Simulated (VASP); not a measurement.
A run of VASP 6.6.1:

INCAR

```
ALGO = Normal ; EDIFF = 1E-6
ENCUT = 500 ; GGA = CA
GGA_COMPAT = False ; ISIF = 2
ISMEAR = 0 ; LASPH = True
LCHARG = True ; LELF = True
LREAL = False ; LVHAR = True
LWAVE = False ; NBANDS = 29
NELM = 120 ; PREC = Accurate
SIGMA = 0.05
```

File KPOINTS:

```
k-points
0
Gamma
  4 4 4
```

File POSCAR:

```
RbZnCl3
1.0
    5.1000000000      0.0000000000      0.0000000000
    0.0000000000      5.1000000000      0.0000000000
    0.0000000000      0.0000000000      5.1000000000
Rb Zn Cl
1 1 3
Direct
    0.0000000000      0.0000000000      0.0000000000
    0.5000000000      0.5000000000      0.5000000000
    0.5000000000      0.5000000000      0.0000000000
    0.5000000000      0.0000000000      0.5000000000
    0.0000000000      0.5000000000      0.5000000000
```

Potentials or basis: VASP PAW LDA potentials, release 64 (Rb_sv, Zn, Cl).

The run is started by

```console
$ cat potpaw_LDA.64/Rb_sv/POTCAR potpaw_LDA.64/Zn/POTCAR potpaw_LDA.64/Cl/POTCAR > POTCAR
$ mpirun -np 1 vasp_std > vasp.out
```

Hardware: 1 thread of Intel Xeon 8481C, with other jobs on the host.

Question: Estimate the wall time of this run.

Answer: Run time: 40 s on 1 thread of Intel Xeon 8481C (shared host), peak memory 0.21 GiB. Counts: scf iterations 13, k points 10.
